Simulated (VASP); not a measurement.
# MgAuO3: relaxation of the atoms with PBE

MgAuO3:

```xyz
10
Lattice="2.4610 4.2626 0.0000 -2.4610 4.2626 0.0000 -2.4610 1.4209 4.5666" Properties=species:S:1:pos:R:3 pbc="T T T"
Mg    0.0000    2.8417    0.3516
Mg   -2.4610    7.1043    4.2150
Au   -2.4610    4.2626    2.1047
Au    0.0000    5.6834    2.4619
O    -0.9679    4.3790    3.3373
O    -3.3083    5.4975    3.3373
O    -0.6458    7.1739    3.3373
O    -1.4931    5.5671    1.2293
O     0.8473    4.4486    1.2293
O    -1.8152    2.7721    1.2293
```

- Program: VASP 6.6.1
- Task: relaxation of the atoms
- Functional: PBE
- Potentials or basis: VASP PAW PBE potentials, release 64 (Mg, Au, O)
- Cutoff: 520 eV
- k mesh: 5 × 5 × 5
- Occupations: fermi-dirac, width 0.1 eV
- Spin: no spin polarisation
- Dipole correction: no
- Further INCAR settings: ALGO = Normal; EDIFF = 1e-07; IBRION = 2; EDIFFG = -0.03; NSW = 60

```
Energy gained by relaxing    : 388.4 meV/atom
Ionic steps                  : 12
Pressure after relaxing      : 46.6 GPa
Largest force after relaxing : 0.012 eV/Å
Band gap on the k mesh       : zero (bands 31 and 32 overlap by 0.29 eV)
```

Forces in eV/Å, atoms in the order of the input:
```
Mg   0.000  0.000  0.003
Mg   0.000  0.000 -0.003
Au   0.000  0.000  0.000
Au   0.000  0.000  0.000
O    0.001 -0.011  0.004
O    0.009  0.006  0.004
O   -0.010  0.005  0.004
O   -0.001  0.011 -0.004
O   -0.009 -0.006 -0.004
O    0.010 -0.005 -0.004
```

Stress tensor (GPa, compression positive):
```
50.13  0.00  0.00
 0.00 50.13  0.00
 0.00  0.00 39.60
```

Step by step:
| step | energy change (eV) | largest force (eV/Å) | pressure (GPa) |
| --- | --- | --- | --- |
| 1 | 0.0000 | 6.7469 | 76.97 |
| 2 | -1.8057 | 3.8455 | 49.67 |
| 3 | -3.5849 | 2.5617 | 50.81 |
| 4 | -3.6581 | 2.0743 | 45.55 |
| 5 | -3.8264 | 0.8720 | 47.04 |
| 6 | -3.8778 | 0.1850 | 46.89 |
| 7 | -3.8783 | 0.1891 | 46.89 |
| 8 | -3.8818 | 0.1027 | 46.69 |
| 9 | -3.8818 | 0.1113 | 46.66 |
| 10 | -3.8838 | 0.0437 | 46.50 |
| 11 | -3.8838 | 0.0449 | 46.49 |
| 12 | -3.8841 | 0.0117 | 46.62 |

Final structure:
```
CELL_PARAMETERS angstrom
2.46101 4.26259 0.00000
-2.46101 4.26259 0.00000
-2.46101 1.42086 4.56663
ATOMIC_POSITIONS crystal
Mg 0.35405 0.29190 0.06216
Mg 0.64595 0.70810 0.93784
Au 0.15490 0.69021 0.46469
Au 0.84510 0.30979 0.53531
O 0.56367 0.18258 0.76875
O 0.25375 0.79493 0.76875
O 0.95132 0.48500 0.76875
O 0.43633 0.81742 0.23125
O 0.74625 0.20507 0.23125
O 0.04868 0.51500 0.23125
```

Levels at points of the mesh, in eV from the Fermi level:
| k point | band 29 | band 30 | band 31 | band 32 | band 33 | band 34 |
| --- | --- | --- | --- | --- | --- | --- |
| (0.00, 0.00, 0.00) | -2.51 | -2.51 | 0.27 | 0.27 | 0.43 | 0.43 |

Run time: 21 min on 1 thread of Intel Xeon 8259CL, on a shared host, peak memory 0.29 GiB.

Caveat: spin-orbit coupling is left out, which moves the levels of the heavy elements.
